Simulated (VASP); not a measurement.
GaP, 2 atoms in the cell. It takes space group Imm2 (No. 44, orthorhombic). Conventional cell: a = 3.845 Å, b = 3.884 Å, c = 5.415 Å, α = 90.00°, β = 90.00°, γ = 90.00°. Ga (site symmetry mm2) has 4 P at 2.36 Å within 3.1 Å. Within 3.1 Å of P (site symmetry mm2) lie 4 Ga at 2.36 Å. 

```yaml
Program: VASP 6.6.1
Task: single point
Functional: PBEsol
Potentials_or_basis: VASP PAW PBE potentials, release 64 (Ga_d, P)
Cutoff: 500 eV
k_mesh: 8 × 8 × 8
Occupations: gaussian, width 0.01 eV
Spin: no spin polarisation
Dipole_correction: no
Further_INCAR_settings: ALGO = Normal; EDIFF = 1e-06; NBANDS = 16
```

Potentials or basis: VASP PAW PBE potentials, release 64 (Ga_d, P).

Command:

```sh
$ cat potpaw_PBE.64/Ga_d/POTCAR potpaw_PBE.64/P/POTCAR > POTCAR
$ mpirun -np 1 vasp_std > vasp.out
```

Hardware: 1 thread of Intel(R) Xeon(R) Platinum 8488C (Sapphire Rapids), with other jobs on the host.

Task: How long does it take, and how much memory?

Result: Run time: 38 s on 1 thread of Intel(R) Xeon(R) Platinum 8488C (Sapphire Rapids), with other jobs on the host, peak memory 0.19 GiB. Counts: scf iterations 12, k points 95.
